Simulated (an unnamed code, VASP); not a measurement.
Al3Pd: VASP beside the unnamed code

File INCAR:

```
ALGO = Normal ; EDIFF = 1E-6
ENCUT = 520 ; GGA = PE
ISIF = 2 ; ISMEAR = -1
LASPH = True ; LCHARG = False
LREAL = False ; LWAVE = False
NBANDS = 18 ; NELM = 60
PREC = Accurate ; SIGMA = 0.15
```

File KPOINTS:

```
k-points
0
Gamma
  6 6 6
```

POSCAR

```
Al3Pd
1.0
    3.9469100000      0.0000000000      0.0000000000
    0.0000000000      3.9469100000      0.0000000000
    0.0000000000      0.0000000000      3.9469100000
Al Pd
3 1
Direct
    0.0000000000      0.5000000000      0.5000000000
    0.5000000000      0.0000000000      0.5000000000
    0.5000000000      0.4873318621      0.0000000000
    0.0000000000      0.0000000000      0.0000000000
```

Input for the unnamed code:

```yaml
crystal:
  lattice:
    - [3.94691, 0.0, 0.0]
    - [0.0, 3.94691, 0.0]
    - [0.0, 0.0, 3.94691]
  atoms:
    - { symbol: Al, position: [0.0, 0.5, 0.5] }
    - { symbol: Al, position: [0.5, 0.0, 0.5] }
    - { symbol: Al, position: [0.5, 0.48733186214025653, 0.0] }
    - { symbol: Pd, position: [0.0, 0.0, 0.0] }
basis:
  ecutwfc: 450.0
kpoints:
  mp_grid:
    grid: [6, 6, 6]
hamiltonian:
  xc: pbe
  pseudopotentials:
    kind: paw
scf:
  occupations:
    method: fermi_dirac
    width: 0.15
output:
  forces: true
```

Alike in both runs: task single point; functional PBE; k mesh 6 × 6 × 6; occupations fermi-dirac, width 0.15 eV; no spin polarisation.

|  | VASP | unnamed code |
| --- | --- | --- |
| version | VASP 6.6.1 | unnamed code |
| potentials or method | VASP PAW PBE potentials, release 64 (Al, Pd), cutoff 520 eV | plane waves, PAW |
| valence electrons in the cell | 19 | 27 |

```tsv
	VASP	unnamed code	unnamed code less VASP
rms of the force components (eV/Å)	0.086	0.086	-0.0001
```

Atom by atom the forces differ by 0.000 eV/Å (rms over components). VASP's potentials hold 19 valence electrons a cell and the unnamed code's 27, so a difference there can come from the potentials and not from the codes.

Cost of the runs:

- unnamed code: 5.7 s of wall time on 1 thread of an Arm Neoverse V2.

Each time is that of a single run on a shared host, so it is rough. A time includes anything else that the run computed. The unnamed code was a development build.
